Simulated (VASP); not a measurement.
# Si4Ge2Ir (P-6m2) in VASP: single point with PBE

Aim: the single point of Si4Ge2Ir with PBE.

All numbers are computed with VASP 6.6.1; they aren't measurements. Logs are shortened: lines on timing, memory, paths and dates and some standing lists are left out, and cuts for length are marked.

## Step 1: The cell of the first run

It takes space group P-6m2 (No. 187, hexagonal). The conventional cell has a = 4.444 Å, b = 4.444 Å, c = 7.311 Å, α = 90.00°, β = 90.00°, γ = 120.00°. Si (site symmetry -6m2) has 6 Ge at 2.57 Å within 3.4 Å. Within 3.1 Å of Si (site symmetry 3m) lie 4 Si at 2.37 to 2.83 Å and 1 Ge at 2.47 Å and 3 Ir at 2.83 Å. Within 3.4 Å of Si (site symmetry -6m2) lie 3 Ir at 2.57 Å and 6 Si at 2.83 Å. Ge (site symmetry -6m2) has 5 Si at 2.47 to 2.57 Å and 3 Ge at 2.57 Å within 3.3 Å. Within 3.4 Å of Ge (site symmetry -6m2) lie 3 Si at 2.57 Å and 3 Ge at 2.57 Å. Within 3.4 Å of Ir (site symmetry -6m2) lie 9 Si at 2.57 to 2.83 Å.

The cell was generated, and may not be a known phase.

## Step 2: Single point, PBE

Input file INCAR:

```
PREC = Accurate ; ENCUT = 500
EDIFF = 1E-6 ; ISMEAR = 0
SIGMA = 0.2 ; LREAL = False
LASPH = True ; NELM = 120
ALGO = Normal ; ISIF = 2
LWAVE = False ; LCHARG = True
GGA = PE ; LELF = True
LVHAR = True ; NBANDS = 36
GGA_COMPAT = False
```

Input file KPOINTS:

```
regular mesh
0
Gamma
  4 4 2
```

Input file POSCAR:

```
Si4Ge2Ir
1.0
    4.4436160848     -0.0000000030      0.0000000000
   -2.2218080398      3.8482844156      0.0000000000
    0.0000000000      0.0000000000      7.3106828475
Si Ge Ir
4 2 1
Direct
    0.3333333333      0.6666666667      0.0000000000
    0.0000000000      0.0000000000      0.6623330426
    0.0000000000      0.0000000000      0.3376669574
    0.6666666667      0.3333333333      0.5000000000
    0.0000000000      0.0000000000      0.0000000000
    0.6666666667      0.3333333333      0.0000000000
    0.3333333333      0.6666666667      0.5000000000
```

Potentials or basis: VASP PAW PBE potentials, release 64 (Si, Ge_d, Ir).

Launch:

```bash
> cat potpaw_PBE.64/Si/POTCAR potpaw_PBE.64/Ge_d/POTCAR potpaw_PBE.64/Ir/POTCAR > POTCAR
> mpirun -np 1 vasp_std > vasp.out
```

OUTCAR:

```text
PREC = Accurate
   ENCUT = 500
   EDIFF = 1E-6
   ISMEAR = 0
   LREAL = False
   LASPH = True
   NELM = 120
   ISIF = 2
   GGA = PE

 ion  position               nearest neighbor table
   1  0.333  0.667  0.000-   6 2.57   5 2.57   6 2.57   5 2.57   5 2.57   6 2.57
   2  0.000  0.000  0.662-   3 2.37   5 2.47   4 2.83   7 2.83   7 2.83   4 2.83   4 2.83   7 2.83

   3  0.000  0.000  0.338-   2 2.37   5 2.47   4 2.83   7 2.83   7 2.83   4 2.83   4 2.83   7 2.83

   4  0.667  0.333  0.500-   7 2.57   7 2.57   7 2.57   2 2.83   3 2.83   2 2.83   3 2.83   2 2.83
                             3 2.83
   5  0.000  0.000  0.000-   2 2.47   3 2.47   1 2.57   6 2.57   1 2.57   6 2.57   6 2.57   1 2.57

   6  0.667  0.333  0.000-   1 2.57   5 2.57   1 2.57   5 2.57   5 2.57   1 2.57
   7  0.333  0.667  0.500-   4 2.57   4 2.57   4 2.57   2 2.83   3 2.83   3 2.83   2 2.83   3 2.83
                             2 2.83

  LATTYP: Found a hexagonal cell.
 ALAT       =     4.4436160848
 C/A-ratio  =     1.6452102765

  Lattice vectors:

 A1 = (   4.4436160848,  -0.0000000030,   0.0000000000)
 A2 = (  -2.2218080398,   3.8482844156,   0.0000000000)
 A3 = (   0.0000000000,   0.0000000000,   7.3106828475)

Analysis of symmetry for initial positions (statically):
=====================================================================
 Subroutine PRICEL returns:
 Original cell was already a primitive cell.

 Routine SETGRP: Setting up the symmetry group for a
 hexagonal supercell.

 Subroutine GETGRP returns: Found 12 space group operations
 (whereof 12 operations were pure point group operations)
 out of a pool of 24 trial point group operations.

The static configuration has the point symmetry D_3h.

Analysis of symmetry for dynamics (positions and initial velocities):
=====================================================================
 Subroutine PRICEL returns:
 Original cell was already a primitive cell.

 Routine SETGRP: Setting up the symmetry group for a
 hexagonal supercell.

 Subroutine GETGRP returns: Found 12 space group operations
 (whereof 12 operations were pure point group operations)
 out of a pool of 24 trial point group operations.

The dynamic configuration has the point symmetry D_3h.

 Subroutine INISYM returns: Found 12 space group operations
 (whereof 12 operations are pure point group operations),
 and found     1 'primitive' translations

----------------------------------------------------------------------------------------

                                     Primitive cell

  volume of cell :     125.0149

  direct lattice vectors                    reciprocal lattice vectors
     4.443616085 -0.000000003  0.000000000     0.225041944  0.129928027  0.000000000
    -2.221808040  3.848284416  0.000000000     0.000000000  0.259856053  0.000000000
     0.000000000  0.000000000  7.310682847     0.000000000  0.000000000  0.136786128

  length of vectors
     4.443616085  4.443616085  7.310682847     0.259856053  0.259856053  0.136786128

  position of ions in fractional coordinates (direct lattice)
     0.333333333  0.666666667  0.000000000
     0.000000000  0.000000000  0.662333043
     0.000000000  0.000000000  0.337666957
     0.666666667  0.333333333  0.500000000
     0.000000000  0.000000000  0.000000000
     0.666666667  0.333333333  0.000000000
     0.333333333  0.666666667  0.500000000

  ion indices of the primitive-cell ions
   primitive index   ion index
                 1           1
                 2           2
                 3           3
                 4           4
                 5           5
                 6           6
                 7           7

----------------------------------------------------------------------------------------

 KPOINTS: regular mesh

Automatic generation of k-mesh.
 Grid dimensions read from file:
 generate k-points for:    4    4    2

 Generating k-lattice:

  Cartesian coordinates                     Fractional coordinates (reciprocal lattice)
     0.056260486  0.032482007  0.000000000     0.250000000  0.000000000  0.000000000
     0.000000000  0.064964013  0.000000000    -0.000000000  0.250000000  0.000000000
     0.000000000  0.000000000  0.068393064     0.000000000  0.000000000  0.500000000

  Length of vectors
     0.064964013  0.064964013  0.068393064

  Shift w.r.t. Gamma in fractional coordinates (k-lattice)
     0.000000000  0.000000000  0.000000000

 Subroutine IBZKPT returns following result:
 ===========================================

 Found      8 irreducible k-points:

 Following reciprocal coordinates:
            Coordinates               Weight
  0.000000  0.000000  0.000000      1.000000
  0.250000  0.000000  0.000000      6.000000
  0.500000  0.000000  0.000000      3.000000
  0.250000  0.250000  0.000000      6.000000
  0.000000  0.000000  0.500000      1.000000
  0.250000  0.000000  0.500000      6.000000
  0.500000  0.000000  0.500000      3.000000
  0.250000  0.250000  0.500000      6.000000
   k-points           NKPTS =      8   k-points in BZ     NKDIM =      8   number of bands    NBANDS=     36
   number of dos      NEDOS =    301   number of ions     NIONS =      7
   total plane-waves  NPLWV =  55296
   dimension x,y,z NGX =    32 NGY =   32 NGZ =   54
   dimension x,y,z NGXF=    64 NGYF=   64 NGZF=  108
   ions per type =               4   2   1
   NGX,Y,Z   is equivalent  to a cutoff of  11.97, 11.97, 12.28 a.u.
   NGXF,Y,Z  is equivalent  to a cutoff of  23.94, 23.94, 24.56 a.u.
 SYSTEM =  unknown system
   PREC   = accura    normal or accurate (medium, high low for compatibility)
   ISTART =      0    job   : 0-new  1-cont  2-samecut
   ICHARG =      2    charge: 1-file 2-atom 10-const
   ISPIN  =      1    spin polarized calculation?
   LNONCOLLINEAR =      F non collinear calculations
   LSORBIT =      F    spin-orbit coupling
   LASPH  =      T    aspherical Exc in radial PAW
   ENCUT  =  500.0 eV  36.75 Ry    6.06 a.u.   8.10  8.10 13.33*2*pi/ulx,y,z
   NELM   =    120;   NELMIN=  2; NELMDL= -5     # of ELM steps
   EDIFF  = 0.1E-05   stopping-criterion for ELM
   LREAL  =      F    real-space projection
   EDIFFG = 0.1E-04   stopping-criterion for IOM
   NSW    =      0    number of steps for IOM
   IBRION =     -1    ionic relax: 0-MD 1-quasi-New 2-CG
   NFREE  =      0    steps in history (QN), initial steepest desc. (CG)
   ISIF   =      2    stress and relaxation
   ISYM   =      2    0-nonsym 1-usesym 2-fastsym
   POTIM  = 0.5000    time-step for ionic-motion
   TEBEG  =    0.0;   TEEND  =   0.0 temperature during run
   PSTRESS=    0.0 pullay stress
   NELECT =      53.0000    total number of electrons
   NUPDOWN=      -1.0000    fix difference up-down
   EMIN   =  10.00;   EMAX   =-10.00  energy-range for DOS
   EFERMI =   0.00;   METHOD = LEGACY
   ISMEAR =     0;   SIGMA  =   0.20  broadening in eV -4-tet -1-fermi 0-gaus
   EFERMI_NEDOS =   21; number of points for ismear=-14 and -15
   IALGO  =     38    algorithm
   IMIX   =      4    mixing-type and parameters
     AMIX     =   0.40;   BMIX     =  1.00
     AMIX_MAG =   1.60;   BMIX_MAG =  1.00
  volume/ion in A,a.u.               =      17.86       120.52
  Fermi-wavevector in a.u.,A,eV,Ry     =   1.229833  2.324048 20.578674  1.512490
  Thomas-Fermi vector in A             =   2.364705
   LORBIT       =      0    0 simple, 1 ext, 2 COOP (PROOUT), +10 PAW based schemes
   GGA     = PE    functional components
   LHFCALC =     F    Hartree Fock is set to
   AEXX    =    0.0000 exact exchange contribution
   IVDW    =     0    specifies the selected vdW correction
   LEPSILON=     F    determine dielectric tensor
   LRPA    =     F    only Hartree local field effects (RPA)
 non-spin polarized calculation
 Gauss-broadening in eV      SIGMA  =   0.20
  energy-cutoff  :      500.00
  volume of cell :      125.01
 maximum number of plane-waves:      3196
   NGX = 17   NGY = 17   NGZ = 27

 number of electron      52.9999987 magnetization

 Free energy of the ion-electron system (eV)
  ---------------------------------------------------
  ext. energy  EPLUGINS =         0.00000000
  ---------------------------------------------------
  free energy    TOTEN  =       -35.65841042 eV

  energy without entropy =      -35.57430240  energy(sigma->0) =      -35.61635641

 E-fermi :   7.2780     XC(G=0): -10.8393

 val. band max:        7.1803699294   @ k =   0.0000   0.0000   0.5000
 cond. band min:       7.3675029791   @ k =   0.2500   0.0000   0.5000
 fundamental gap:      0.1871330496
 Fermi energy:         7.2779540861

 k-point     1 :       0.0000    0.0000    0.0000
  band No.  band energies     occupation
      1     -17.5983      2.00000
      2     -17.5983      2.00000
      3     -17.5670      2.00000
      4     -17.5220      2.00000
      5     -17.5220      2.00000
      6     -17.2833      2.00000
[... 28 lines left out ...]
     35      10.1774      0.00000
     36      11.1566      0.00000

 k-point     2 :       0.2500    0.0000    0.0000
  band No.  band energies     occupation
      1     -17.6140      2.00000
      2     -17.6121      2.00000
      3     -17.5642      2.00000
      4     -17.5233      2.00000
      5     -17.5205      2.00000
      6     -17.2683      2.00000
[... 28 lines left out ...]
     35      11.4227      0.00000
     36      11.9414      0.00000

 k-point     3 :       0.5000    0.0000    0.0000
  band No.  band energies     occupation
      1     -17.6289      2.00000
      2     -17.6246      2.00000
      3     -17.5615      2.00000
      4     -17.5247      2.00000
      5     -17.5191      2.00000
      6     -17.2560      2.00000
[... 28 lines left out ...]
     35      12.0364      0.00000
     36      12.0467      0.00000
[... 118 lines left out ...]
 k-point     7 :       0.5000    0.0000    0.5000
  band No.  band energies     occupation
      1     -17.6289      2.00000
      2     -17.6246      2.00000
      3     -17.5615      2.00000
      4     -17.5247      2.00000
      5     -17.5191      2.00000
      6     -17.2560      2.00000
[... 28 lines left out ...]
     35      11.6030      0.00000
     36      12.3059      0.00000

 k-point     8 :       0.2500    0.2500    0.5000
  band No.  band energies     occupation
      1     -17.6426      2.00000
      2     -17.6087      2.00000
      3     -17.5632      2.00000
      4     -17.5258      2.00000
      5     -17.5180      2.00000
      6     -17.2670      2.00000
[... 28 lines left out ...]
     35      12.7852      0.00000
     36      12.7904      0.00000

------------------------ aborting loop because EDIFF is reached ----------------------------------------

  FORCE on cell =-STRESS in cart. coord.  units (eV):
  Direction    XX          YY          ZZ          XY          YZ          ZX
  --------------------------------------------------------------------------------------
  -------------------------------------------------------------------------------------
  Total        0.0904310      0.0904310     -0.4944353      0.0000000      0.0000000     -0.0000000
  in kB        1.1589539      1.1589539     -6.3366307      0.0000000      0.0000000     -0.0000000
  external PRESSURE =      -1.3395743 kB  Pullay stress =       0.0000000 kB

 VOLUME and BASIS-vectors are now :
 -----------------------------------------------------------------------------
  energy-cutoff  :      500.00
  volume of cell :      125.01
      direct lattice vectors                 reciprocal lattice vectors
     4.443616085 -0.000000003  0.000000000     0.225041944  0.129928027  0.000000000
    -2.221808040  3.848284416  0.000000000     0.000000000  0.259856053  0.000000000
     0.000000000  0.000000000  7.310682847     0.000000000  0.000000000  0.136786128

 POSITION                                       TOTAL-FORCE (eV/Angst)
 -----------------------------------------------------------------------------------
      0.00000      2.56552      0.00000         0.000000     -0.000000      0.000000
      0.00000      0.00000      4.84211         0.000000     -0.000000     -0.000481
      0.00000      0.00000      2.46858         0.000000     -0.000000      0.000481
      2.22181      1.28276      3.65534         0.000000     -0.000000      0.000000
      0.00000      0.00000      0.00000         0.000000     -0.000000      0.000000
      2.22181      1.28276      0.00000        -0.000000      0.000000      0.000000
      0.00000      2.56552      3.65534         0.000000     -0.000000      0.000000
 -----------------------------------------------------------------------------------
    total drift:                                0.000006     -0.000004     -0.000000

  FREE ENERGIE OF THE ION-ELECTRON SYSTEM (eV)
  ---------------------------------------------------
  free  energy   TOTEN  =       -35.6584104242 eV

  energy  without entropy=      -35.5743024013  energy(sigma->0) =      -35.61635641
```

Run time: 32 s. Hardware: 1 thread of Intel Xeon 8481C, shared host; peak memory 0.24 GiB.

What came out:

```
Free energy            : -35.6584 eV
Pressure               : -0.1 GPa
Band gap on the k mesh : zero (an odd number of electrons rules out a gap without spin polarisation)
```

Caveat: the k points lie up to 0.43 Å⁻¹ apart, too coarse for converged energies and pressures of a metal; spin-orbit coupling is left out, which moves the levels of the heavy elements; an odd number of electrons without spin polarisation forces a metal; a magnetic or distorted state may lie lower.

The gap in the log of VASP goes by the Fermi energy; the results here count the filled bands.